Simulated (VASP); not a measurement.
# KF (Fmmm) in VASP: a series of runs

The runs below take KF through single point, with PBE.

All numbers are computed with VASP 6.6.1; they aren't measurements. Logs are shortened: lines on timing, memory, paths and dates and some standing lists are left out, and cuts for length are marked.

**1. The cell of the first run**

The structure is orthorhombic, space group Fmmm (No. 69). The conventional cell has a = 5.136 Å, b = 5.421 Å, c = 5.828 Å, α = 90.00°, β = 90.00°, γ = 90.00°. Within 3.4 Å of K (site symmetry mmm) lie 6 F at 2.57 to 2.91 Å. F (site symmetry mmm) has 6 K at 2.57 to 2.91 Å within 3.4 Å.

**2. Single point, PBE (normal strain along x -0.0525, normal strain along z +0.0750)**

The input, INCAR:

```
PREC = Accurate
ENCUT = 520
EDIFF = 1E-6
ISMEAR = 0
SIGMA = 0.05
LREAL = F
LASPH = T
NELM = 60
ALGO = Normal
ISIF = 2
LWAVE = F
LCHARG = F
GGA = PE
NBANDS = 15
```

The input, KPOINTS:

```
Automatic mesh
0
Gamma
  8 8 8
```

The input, POSCAR:

```
KF
1.0
    0.0000000000      2.7105354767      2.9138256375
    2.5682323642      0.0000000000      2.9138256375
    2.5682323642      2.7105354767      0.0000000000
K F
1 1
Direct
    0.0000000000      0.0000000000      0.0000000000
    0.5000000000      0.5000000000      0.5000000000
```

Potentials or basis: VASP PAW PBE potentials, release 64 (K_sv, F).

On the command line:

```
$ cat potpaw_PBE.64/K_sv/POTCAR potpaw_PBE.64/F/POTCAR > POTCAR
$ mpirun -np 1 vasp_std > vasp.out
```

OUTCAR:

```text
PREC = Accurate
   ENCUT = 520
   EDIFF = 1E-6
   ISMEAR = 0
   LREAL = F
   LASPH = T
   NELM = 60
   ISIF = 2
   GGA = PE

 ion  position               nearest neighbor table
   1  0.000  0.000  0.000-   2 2.57   2 2.57   2 2.71   2 2.71
   2  0.500  0.500  0.500-   1 2.57   1 2.57   1 2.71   1 2.71

  LATTYP: Found a face centered orthorhombic cell.
 ALAT       =     5.1364647284
 B/A-ratio  =     1.0554089710
 C/A-ratio  =     1.1345646438

  Lattice vectors:

 A1 = (   0.0000000000,   2.7105354767,   2.9138256375)
 A2 = (   2.5682323642,   0.0000000000,   2.9138256375)
 A3 = (   2.5682323642,   2.7105354767,   0.0000000000)

Analysis of symmetry for initial positions (statically):
=====================================================================
 Subroutine PRICEL returns:
 Original cell was already a primitive cell.

 Routine SETGRP: Setting up the symmetry group for a
 face centered orthorhombic supercell.

 Subroutine GETGRP returns: Found  8 space group operations
 (whereof  8 operations were pure point group operations)
 out of a pool of  8 trial point group operations.

The static configuration has the point symmetry D_2h.

Analysis of symmetry for dynamics (positions and initial velocities):
=====================================================================
 Subroutine PRICEL returns:
 Original cell was already a primitive cell.

 Routine SETGRP: Setting up the symmetry group for a
 face centered orthorhombic supercell.

 Subroutine GETGRP returns: Found  8 space group operations
 (whereof  8 operations were pure point group operations)
 out of a pool of  8 trial point group operations.

The dynamic configuration has the point symmetry D_2h.

 Subroutine INISYM returns: Found  8 space group operations
 (whereof  8 operations are pure point group operations),
 and found     1 'primitive' translations

----------------------------------------------------------------------------------------

                                     Primitive cell

  volume of cell :      40.5679

  direct lattice vectors                    reciprocal lattice vectors
     0.000000000  2.710535477  2.913825638    -0.194686434  0.184465396  0.171595717
     2.568232364  0.000000000  2.913825638     0.194686434 -0.184465396  0.171595717
     2.568232364  2.710535477  0.000000000     0.194686434  0.184465396 -0.171595717

  length of vectors
     3.979620889  3.884095432  3.734008576     0.318395006  0.318395006  0.318395006

  position of ions in fractional coordinates (direct lattice)
     0.000000000  0.000000000  0.000000000
     0.500000000  0.500000000  0.500000000

  ion indices of the primitive-cell ions
   primitive index   ion index
                 1           1
                 2           2

----------------------------------------------------------------------------------------

 KPOINTS: Automatic mesh

Automatic generation of k-mesh.
 Grid dimensions read from file:
 generate k-points for:    8    8    8

 Generating k-lattice:

  Cartesian coordinates                     Fractional coordinates (reciprocal lattice)
    -0.024335804  0.023058174  0.021449465     0.125000000  0.000000000  0.000000000
     0.024335804 -0.023058174  0.021449465     0.000000000  0.125000000  0.000000000
     0.024335804  0.023058174 -0.021449465     0.000000000  0.000000000  0.125000000

  Length of vectors
     0.039799376  0.039799376  0.039799376

  Shift w.r.t. Gamma in fractional coordinates (k-lattice)
     0.000000000  0.000000000  0.000000000

 Subroutine IBZKPT returns following result:
 ===========================================

 Found     95 irreducible k-points:

 Following reciprocal coordinates:
            Coordinates               Weight
  0.000000  0.000000  0.000000      1.000000
  0.125000  0.000000  0.000000      8.000000
  0.250000  0.000000  0.000000      8.000000
  0.375000  0.000000  0.000000      8.000000
  0.500000  0.000000  0.000000      4.000000
  0.125000  0.125000  0.000000      2.000000
[... 16 lines left out ...]
  0.250000  0.000000  0.125000      8.000000
  0.375000 -0.000000  0.125000      8.000000
 [... further k-points ...]
   k-points           NKPTS =     95   k-points in BZ     NKDIM =     95   number of bands    NBANDS=     15
   number of dos      NEDOS =    301   number of ions     NIONS =      2
   total plane-waves  NPLWV =  25200
   dimension x,y,z NGX =    30 NGY =   30 NGZ =   28
   dimension x,y,z NGXF=    60 NGYF=   60 NGZF=   56
   ions per type =               1   1
   NGX,Y,Z   is equivalent  to a cutoff of  12.53, 12.84, 12.47 a.u.
   NGXF,Y,Z  is equivalent  to a cutoff of  25.06, 25.68, 24.93 a.u.
 SYSTEM =  unknown system
   PREC   = accura    normal or accurate (medium, high low for compatibility)
   ISTART =      0    job   : 0-new  1-cont  2-samecut
   ICHARG =      2    charge: 1-file 2-atom 10-const
   ISPIN  =      1    spin polarized calculation?
   LNONCOLLINEAR =      F non collinear calculations
   LSORBIT =      F    spin-orbit coupling
   LASPH  =      T    aspherical Exc in radial PAW
   ENCUT  =  520.0 eV  38.22 Ry    6.18 a.u.   7.40  7.22  6.94*2*pi/ulx,y,z
   NELM   =     60;   NELMIN=  2; NELMDL= -5     # of ELM steps
   EDIFF  = 0.1E-05   stopping-criterion for ELM
   LREAL  =      F    real-space projection
[... 7 lines left out ...]
   TEBEG  =    0.0;   TEEND  =   0.0 temperature during run
   PSTRESS=    0.0 pullay stress
   NELECT =      16.0000    total number of electrons
   NUPDOWN=      -1.0000    fix difference up-down
   EMIN   =  10.00;   EMAX   =-10.00  energy-range for DOS
   EFERMI =   0.00;   METHOD = LEGACY
   ISMEAR =     0;   SIGMA  =   0.05  broadening in eV -4-tet -1-fermi 0-gaus
   EFERMI_NEDOS =   21; number of points for ismear=-14 and -15
   IALGO  =     38    algorithm
   IMIX   =      4    mixing-type and parameters
     AMIX     =   0.40;   BMIX     =  1.00
     AMIX_MAG =   1.60;   BMIX_MAG =  1.00
  volume/ion in A,a.u.               =      20.28       136.88
  Fermi-wavevector in a.u.,A,eV,Ry     =   1.200569  2.268747 19.610978  1.441366
  Thomas-Fermi vector in A             =   2.336402
   LORBIT       =      0    0 simple, 1 ext, 2 COOP (PROOUT), +10 PAW based schemes
   GGA     = PE    functional components
   LHFCALC =     F    Hartree Fock is set to
   AEXX    =    0.0000 exact exchange contribution
   IVDW    =     0    specifies the selected vdW correction
   LEPSILON=     F    determine dielectric tensor
   LRPA    =     F    only Hartree local field effects (RPA)
 non-spin polarized calculation
 Gauss-broadening in eV      SIGMA  =   0.05
  energy-cutoff  :      520.00
  volume of cell :       40.57
 maximum number of plane-waves:      1112
 NGX is ok and might be reduce to    30

 number of electron      15.9999995 magnetization

 Free energy of the ion-electron system (eV)
  ---------------------------------------------------
  ext. energy  EPLUGINS =         0.00000000
  ---------------------------------------------------
  free energy    TOTEN  =        -8.25660284 eV

  energy without entropy =       -8.25660284  energy(sigma->0) =       -8.25660284

 E-fermi :  -2.5569     XC(G=0):  -8.1133

 val. band max:       -2.8778633800   @ k =   0.0000   0.0000   0.0000
 cond. band min:       2.8449810193   @ k =   0.0000   0.0000   0.0000
 fundamental gap:      5.7228443993
 Fermi energy:        -2.5568505841

 k-point     1 :       0.0000    0.0000    0.0000
  band No.  band energies     occupation
      1     -29.2349      2.00000
      2     -21.6009      2.00000
      3     -12.5681      2.00000
      4     -12.5155      2.00000
      5     -12.5126      2.00000
      6      -3.0259      2.00000
      7      -2.9715      2.00000
      8      -2.8779      2.00000
      9       2.8450      0.00000
     10       7.2472      0.00000
     11       7.6570      0.00000
     12       7.9229      0.00000
     13       8.7085      0.00000
     14       9.7113      0.00000
     15      13.6656      0.00000

 k-point     2 :       0.1250    0.0000    0.0000
  band No.  band energies     occupation
      1     -29.2240      2.00000
      2     -21.6118      2.00000
      3     -12.5909      2.00000
      4     -12.5339      2.00000
      5     -12.5101      2.00000
      6      -3.1061      2.00000
      7      -3.0375      2.00000
      8      -2.9620      2.00000
      9       3.2492      0.00000
     10       7.2695      0.00000
     11       7.6821      0.00000
     12       8.0092      0.00000
     13       8.8514      0.00000
     14       9.8403      0.00000
     15      14.3613      0.00000

 k-point     3 :       0.2500    0.0000    0.0000
  band No.  band energies     occupation
      1     -29.1975      2.00000
      2     -21.6391      2.00000
      3     -12.6614      2.00000
      4     -12.5677      2.00000
      5     -12.4980      2.00000
      6      -3.3672      2.00000
      7      -3.1413      2.00000
      8      -3.1112      2.00000
      9       4.2726      0.00000
     10       6.9877      0.00000
     11       8.0712      0.00000
     12       8.4718      0.00000
     13       9.3417      0.00000
     14      10.2068      0.00000
     15      14.9582      0.00000
[... 343 lines left out ...]
 k-point    23 :       0.2500    0.0000    0.1250
  band No.  band energies     occupation
      1     -29.1989      2.00000
      2     -21.6289      2.00000
      3     -12.6329      2.00000
      4     -12.5902      2.00000
      5     -12.5484      2.00000
      6      -3.3695      2.00000
      7      -3.1020      2.00000
      8      -2.9843      2.00000
      9       4.1377      0.00000
     10       6.7235      0.00000
     11       8.1898      0.00000
     12       8.5905      0.00000
     13       9.2885      0.00000
     14       9.9807      0.00000
     15      15.3833      0.00000

 k-point    24 :       0.3750   -0.0000    0.1250
  band No.  band energies     occupation
      1     -29.1726      2.00000
      2     -21.6521      2.00000
      3     -12.7206      2.00000
      4     -12.6164      2.00000
      5     -12.5491      2.00000
      6      -3.5179      2.00000
      7      -3.2048      2.00000
      8      -3.1401      2.00000
      9       5.2443      0.00000
     10       6.6050      0.00000
     11       8.5529      0.00000
     12       8.9829      0.00000
     13      10.0545      0.00000
     14      10.4812      0.00000
     15      13.7548      0.00000

 [... further k-points ...]

------------------------ aborting loop because EDIFF is reached ----------------------------------------

  FORCE on cell =-STRESS in cart. coord.  units (eV):
  Direction    XX          YY          ZZ          XY          YZ          ZX
  --------------------------------------------------------------------------------------
  -------------------------------------------------------------------------------------
  Total        0.8363452     -0.0144680     -0.5541523      0.0000000      0.0000000      0.0000000
  in kB       33.0303509     -0.5713938    -21.8855138      0.0000000      0.0000000      0.0000000
  external PRESSURE =       3.5244811 kB  Pullay stress =       0.0000000 kB

 VOLUME and BASIS-vectors are now :
 -----------------------------------------------------------------------------
  energy-cutoff  :      520.00
  volume of cell :       40.57
      direct lattice vectors                 reciprocal lattice vectors
     0.000000000  2.710535477  2.913825638    -0.194686434  0.184465396  0.171595717
     2.568232364  0.000000000  2.913825638     0.194686434 -0.184465396  0.171595717
     2.568232364  2.710535477  0.000000000     0.194686434  0.184465396 -0.171595717

 POSITION                                       TOTAL-FORCE (eV/Angst)
 -----------------------------------------------------------------------------------
      0.00000      0.00000      0.00000         0.000000     -0.000000     -0.000000
      2.56823      2.71054      2.91383         0.000000      0.000000      0.000000
 -----------------------------------------------------------------------------------
    total drift:                                0.000000      0.000000      0.000000

  FREE ENERGIE OF THE ION-ELECTRON SYSTEM (eV)
  ---------------------------------------------------
  free  energy   TOTEN  =        -8.2566028351 eV

  energy  without entropy=       -8.2566028351  energy(sigma->0) =       -8.25660284
```

Run time: 83 s. Hardware: 1 thread of Oxide Virtual Turin-like, shared host; peak memory 0.17 GiB.

What came out:

```yaml
Free_energy: -8.2566 eV
Pressure: 0.4 GPa
Band_gap_on_the_k_mesh: 5.72 eV
```

Stress tensor (GPa, compression positive):
```
 3.30  0.00  0.00
 0.00 -0.06  0.00
 0.00  0.00 -2.19
```

Caveat: the cell differs from its parent crystal (normal strain along x -0.0525, normal strain along z +0.0750); the stress differs along the axes, from -2 to 3 GPa.

**3. Single point, PBE (normal strain along x +0.0525, normal strain along z -0.0375)**

The input, INCAR:

```
SYSTEM = KF
  PREC = Accurate
  ENCUT = 520
  EDIFF = 1E-6
  ISMEAR = 0
  SIGMA = 0.05
  LREAL = .FALSE.
  LASPH = .TRUE.
  NELM = 100
  ALGO = Normal
  ISIF = 2
  LWAVE = .FALSE.
  LCHARG = .FALSE.
  GGA = PE
  NBANDS = 15
```

The input, KPOINTS:

```
regular mesh
0
G
  8 8 8
  0 0 0
```

The input, POSCAR:

```
KF
1.0
    0.0000000000      2.7105354767      2.6088903963
    2.8528385892      0.0000000000      2.6088903963
    2.8528385892      2.7105354767      0.0000000000
K F
1 1
Direct
    0.0000000000      0.0000000000      0.0000000000
    0.5000000000      0.5000000000      0.5000000000
```

Potentials or basis: VASP PAW PBE potentials, release 64 (K_sv, F).

On the command line:

```
$ cat potpaw_PBE.64/K_sv/POTCAR potpaw_PBE.64/F/POTCAR > POTCAR
$ mpirun -np 1 vasp_std > vasp.out
```

Wall time 92 s (1 thread of Oxide Virtual Turin-like, shared host); peak memory 0.17 GiB.

It converged, with:

```yaml
Free_energy: -8.2777 eV
Pressure: 0.1 GPa
Band_gap_on_the_k_mesh: 5.80 eV
```

Stress tensor (GPa, compression positive):
```
-1.80  0.00  0.00
 0.00 -0.08  0.00
 0.00  0.00  2.11
```

Levels at points of the mesh, in eV from the valence-band top:
```
           k point  band 6  band 7  band 8  band 9  band 10  band 11
(0.00, 0.00, 0.00)   -0.10   -0.06    0.00    5.80    10.24    10.53
(0.50, 0.00, 0.00)   -0.80   -0.38   -0.36    8.76    10.12    11.56
(0.50, 0.50, 0.00)   -0.19   -0.18   -0.13    7.96    10.01    11.70
(0.50, 0.00, 0.50)   -0.29   -0.17   -0.06    8.12     9.93    11.34
(0.00, 0.50, 0.50)   -0.38   -0.12   -0.05    8.27     9.94    10.87
```

Caveat: the cell differs from its parent crystal (normal strain along x +0.0525, normal strain along z -0.0375). A k mesh can miss the band edges.
